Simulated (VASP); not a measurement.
# CeO2 (qha) (Fm-3m) in VASP: a series of runs, part 2 of 2

VASP 6.6.1. The steps go on from the part before.

## (3) Relaxation of cell and atoms, PBEsol

INCAR reads:

```
SYSTEM = CeO2
PREC     = Accurate       ! precision mode
ENCUT    = 600            ! plane-wave cutoff, eV
EDIFF    = 1E-6           ! SCF threshold, eV
ISMEAR   = 0              ! smearing method
SIGMA    = 0.01           ! smearing width, eV
LREAL    = .FALSE.        ! projectors in reciprocal space
LASPH    = .TRUE.         ! aspherical terms in the spheres
NELM     = 60             ! most SCF steps
ALGO     = Normal         ! electronic algorithm
ISIF     = 3              ! what is computed and relaxed
LWAVE    = .FALSE.        ! write WAVECAR
LCHARG   = .FALSE.        ! write CHGCAR
GGA      = PS             ! functional
IBRION   = 2              ! ionic algorithm
NSW      = 80             ! ionic steps
EDIFFG   = -0.001         ! ionic threshold
```

KPOINTS reads:

```
Automatic mesh
0
G
  12 12 12
  0 0 0
```

POSCAR reads:

```
CeO2
1.0
    0.0000000000      2.6990184294      2.6990184294
    2.6990184294      0.0000000000      2.6990184294
    2.6990184294      2.6990184294      0.0000000000
Ce O
1 2
Direct
    0.0000000000      0.0000000000      0.0000000000
    0.2500000000      0.2500000000      0.2500000000
    0.7500000000      0.7500000000      0.7500000000
```

Potentials or basis: VASP PAW PBE potentials, release 64 (Ce, O).

The run is started by

```sh
$ cat potpaw_PBE.64/Ce/POTCAR potpaw_PBE.64/O/POTCAR > POTCAR
$ mpirun -np 1 vasp_std > vasp.out
```

OUTCAR:

```text
SYSTEM = CeO2
   PREC = Accurate
   ENCUT = 600
   EDIFF = 1E-6
   ISMEAR = 0
   LREAL = .FALSE.
   LASPH = .TRUE.
   NELM = 60
   ISIF = 3
   GGA = PS
   IBRION = 2
   NSW = 80
   EDIFFG = -0.001

 ion  position               nearest neighbor table
   1  0.000  0.000  0.000-   3 2.34   3 2.34   3 2.34   2 2.34   3 2.34   2 2.34   2 2.34   2 2.34

   2  0.250  0.250  0.250-   1 2.34   1 2.34   1 2.34   1 2.34
   3  0.750  0.750  0.750-   1 2.34   1 2.34   1 2.34   1 2.34

  LATTYP: Found a face centered cubic cell.
 ALAT       =     5.3980368588

  Lattice vectors:

 A1 = (   0.0000000000,   2.6990184294,   2.6990184294)
 A2 = (   2.6990184294,   0.0000000000,   2.6990184294)
 A3 = (   2.6990184294,   2.6990184294,   0.0000000000)

Analysis of symmetry for initial positions (statically):
=====================================================================
 Subroutine PRICEL returns:
 Original cell was already a primitive cell.

 Routine SETGRP: Setting up the symmetry group for a
 face centered cubic supercell.

 Subroutine GETGRP returns: Found 48 space group operations
 (whereof 48 operations were pure point group operations)
 out of a pool of 48 trial point group operations.

[... 172 lines left out ...]
  -------------------------------------------------------------------------------------
  Total       -0.0159889     -0.0159889     -0.0159889     -0.0000000     -0.0000000     -0.0000000
  in kB       -0.6514499     -0.6514499     -0.6514499     -0.0000000     -0.0000000     -0.0000000
  external PRESSURE =      -0.6514499 kB  Pullay stress =       0.0000000 kB
[... 209 lines left out ...]
--------------------------------------- Ionic step        7  -------------------------------------------

 number of electron      23.9999993 magnetization

 Free energy of the ion-electron system (eV)
  ---------------------------------------------------
  ext. energy  EPLUGINS =         0.00000000
  ---------------------------------------------------
  free energy    TOTEN  =       -27.54885978 eV

  energy without entropy =      -27.54885978  energy(sigma->0) =      -27.54885978

 E-fermi :   5.3399     XC(G=0): -11.6356

 val. band max:        5.2902254759   @ k =  -0.2500   0.2500   0.0000
 cond. band min:       7.2619940102   @ k =   0.5000   0.0000   0.0000
 fundamental gap:      1.9717685343
 Fermi energy:         5.3398525607

 k-point     1 :       0.0000    0.0000    0.0000
  band No.  band energies     occupation
      1     -27.1124      2.00000
      2     -10.9897      2.00000
      3     -10.0141      2.00000
      4      -9.2453      2.00000
      5      -9.2453      2.00000
      6      -9.2453      2.00000
[... 433 lines left out ...]
      3     -11.7448      2.00000
      4      -9.5680      2.00000
      5      -8.5567      2.00000
      6      -7.0211      2.00000
[... 8 lines left out ...]
     15       7.5061      0.00000
     16       7.6037      0.00000

 [... further k-points ...]

------------------------ aborting loop because EDIFF is reached ----------------------------------------

  FORCE on cell =-STRESS in cart. coord.  units (eV):
  Direction    XX          YY          ZZ          XY          YZ          ZX
  --------------------------------------------------------------------------------------
  -------------------------------------------------------------------------------------
  Total       -0.0008692     -0.0008692     -0.0008692      0.0000000      0.0000000     -0.0000000
  in kB       -0.0354233     -0.0354233     -0.0354233      0.0000000      0.0000000     -0.0000000
  external PRESSURE =      -0.0354233 kB  Pullay stress =       0.0000000 kB
[... 18 lines left out ...]
  FREE ENERGIE OF THE ION-ELECTRON SYSTEM (eV)
  ---------------------------------------------------
  free  energy   TOTEN  =       -27.5488597766 eV

  energy  without entropy=      -27.5488597766  energy(sigma->0) =      -27.54885978

 reached required accuracy - stopping structural energy minimisation
```

OSZICAR:

```text
N       E                     dE             d eps       ncg     rms          rms(c)
DAV:   1     0.238067049222E+03    0.23807E+03   -0.12826E+04  2304   0.223E+03
DAV:   2     0.125119289119E+02   -0.22556E+03   -0.21621E+03  3384   0.322E+02
DAV:   3    -0.307720537286E+02   -0.43284E+02   -0.38076E+02  3008   0.154E+02
DAV:   4    -0.325545545555E+02   -0.17825E+01   -0.17822E+01  3296   0.353E+01
[... 43 lines left out ...]
DAV:   3    -0.275488595395E+02    0.38628E-06   -0.10029E-05  2640   0.278E-02    0.565E-03
DAV:   4    -0.275488593188E+02    0.22075E-06   -0.13993E-06  1472   0.148E-02
   6 F= -.27548859E+02 E0= -.27548859E+02  d E =-.266316E-05
       N       E                     dE             d eps       ncg     rms          rms(c)
DAV:   1    -0.275488597712E+02   -0.23162E-06   -0.55182E-06  2352   0.267E-02    0.592E-03
DAV:   2    -0.275488597766E+02   -0.54351E-08   -0.59957E-06  2424   0.237E-02
   7 F= -.27548860E+02 E0= -.27548860E+02  d E =-.312096E-05
```

CONTCAR:

```text
CeO2
   1.00000000000000
     0.0000000000000000    2.6987653872482360    2.6987653872482360
     2.6987653872482360   -0.0000000000000000    2.6987653872482360
     2.6987653872482360    2.6987653872482360   -0.0000000000000000
  Ce              O
     1     2
Direct
     0.0000000000000000    0.0000000000000000    0.0000000000000000
     0.2500000000000000    0.2500000000000000    0.2500000000000000
     0.7500000000000000    0.7500000000000000    0.7500000000000000

  0.00000000E+00  0.00000000E+00  0.00000000E+00
  0.00000000E+00  0.00000000E+00  0.00000000E+00
  0.00000000E+00  0.00000000E+00  0.00000000E+00
```

Wall time 4.9 min (1 thread of Oxide Virtual Turin-like, shared host); peak memory 0.2 GiB.

What came out:

```yaml
Free_energy: -27.5489 eV
Relaxed_volume: 13.10 Å³/atom
Relaxed_cell: a = 3.817 Å, b = 3.817 Å, c = 3.817 Å, α = 60.00°, β = 60.00°, γ = 60.00°
Space_group_after_relaxing_to_0.05_Å: Fm-3m (No. 225)
Energy_gained_by_relaxing: 0.0 meV/atom
Ionic_steps: 7
Pressure_after_relaxing: 0.0 GPa
Band_gap_on_the_k_mesh: 1.97 eV, indirect (least direct gap 2.08 eV)
```

Final structure:
```yaml
crystal:
  lattice:
    - [0.00000, 2.69877, 2.69877]
    - [2.69877, 0.00000, 2.69877]
    - [2.69877, 2.69877, 0.00000]
  atoms:
    - { symbol: Ce, position: [0.00000, 0.00000, 0.00000] }
    - { symbol: O, position: [0.25000, 0.25000, 0.25000] }
    - { symbol: O, position: [0.75000, 0.75000, 0.75000] }
```

Levels at points of the mesh, in eV from the valence-band top:
```
           k point  band 8  band 9  band 10  band 11  band 12  band 13  band 14  band 15  band 16
(0.00, 0.00, 0.00)   -3.98   -3.98    -0.65    -0.65    -0.65     2.30     2.30     2.30     2.58
(0.50, 0.00, 0.00)   -3.09   -1.30    -1.25    -0.82    -0.82     1.97     2.17     2.17     2.31
(0.50, 0.50, 0.00)   -1.21   -1.21    -0.83    -0.83    -0.65     2.00     2.12     2.12     2.30
```

Caveat: the PAW data sets were made with another functional, which shifts forces and pressure a little; spin-orbit coupling is left out, which moves the levels of the heavy elements; without U or exact exchange the f levels are misplaced, which can close gaps and shift moments and volumes. Spin polarisation is off, so any magnetic state and its effect on volume and gap are missing.
